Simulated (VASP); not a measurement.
Write the native input for VASP 6.6.1 that does the following.

```yaml
Task: relaxation of cell and atoms
Functional: PBE
Potentials_or_basis: VASP PAW PBE potentials, release 64 (B, As)
Cutoff: 500 eV
k_mesh: 4 × 4 × 4
Occupations: gaussian, width 0.2 eV
Spin: no spin polarisation
Dipole_correction: no
Further_INCAR_settings: ALGO = Normal; EDIFF = 1e-07; IBRION = 2; EDIFFG = -0.08; NSW = 36; ISIF = 3
```

The structure of B3As4 lies in POSCAR:

```
B3As4
1.0
    4.5794478700      0.0000000000      0.0000000000
    0.0000000000      4.5794478700      0.0000000000
    0.0000000000      0.0000000000      4.5794478700
B As
3 4
Direct
    0.5000000000      0.5000000000      0.0000000000
    0.0000000000      0.5000000000      0.5000000000
    0.5000000000      0.0000000000      0.5000000000
    0.5000000000      0.5000000000      0.5000000000
    0.5000000000      0.0000000000      0.0000000000
    0.0000000000      0.5000000000      0.0000000000
    0.0000000000      0.0000000000      0.5000000000
```

The cell was generated, and may not be a known phase.

One way to write it, as run:

INCAR

```
  PREC = Accurate
  ENCUT = 500
  EDIFF = 1E-7
  ISMEAR = 0
  SIGMA = 0.2
  LREAL = False
  LASPH = True
  NELM = 120
  ALGO = Normal
  ISIF = 3
  LWAVE = False
  LCHARG = False
  GGA = PE
  IBRION = 2
  NSW = 36
  EDIFFG = -0.08
  GGA_COMPAT = False
  NELMIN = 4
```

KPOINTS

```
regular mesh
0
Gamma
  4 4 4
```

Potentials or basis: VASP PAW PBE potentials, release 64 (B, As).

Launch:

```bash
$ cat potpaw_PBE.64/B/POTCAR potpaw_PBE.64/As/POTCAR > POTCAR
$ mpirun -np 1 vasp_std > vasp.out
```

It gave:

* Relaxed volume: 13.93 Å³/atom
* Relaxed cell: a = 4.603 Å, b = 4.603 Å, c = 4.603 Å, α = 90.00°, β = 90.00°, γ = 90.00°
* Space group after relaxing (to 0.1 Å): Pm-3m (No. 221)
* Energy gained by relaxing: 0.5 meV/atom
* Ionic steps: 2
* Pressure after relaxing: -0.4 GPa
* Band gap on the k mesh: zero (an odd number of electrons rules out a gap without spin polarisation)

Caveat: an odd number of electrons without spin polarisation forces a metal; a magnetic or distorted state may lie lower.

Wall time 37 s on 1 thread of Intel Xeon 8481C, on a shared host, peak memory 0.21 GiB.
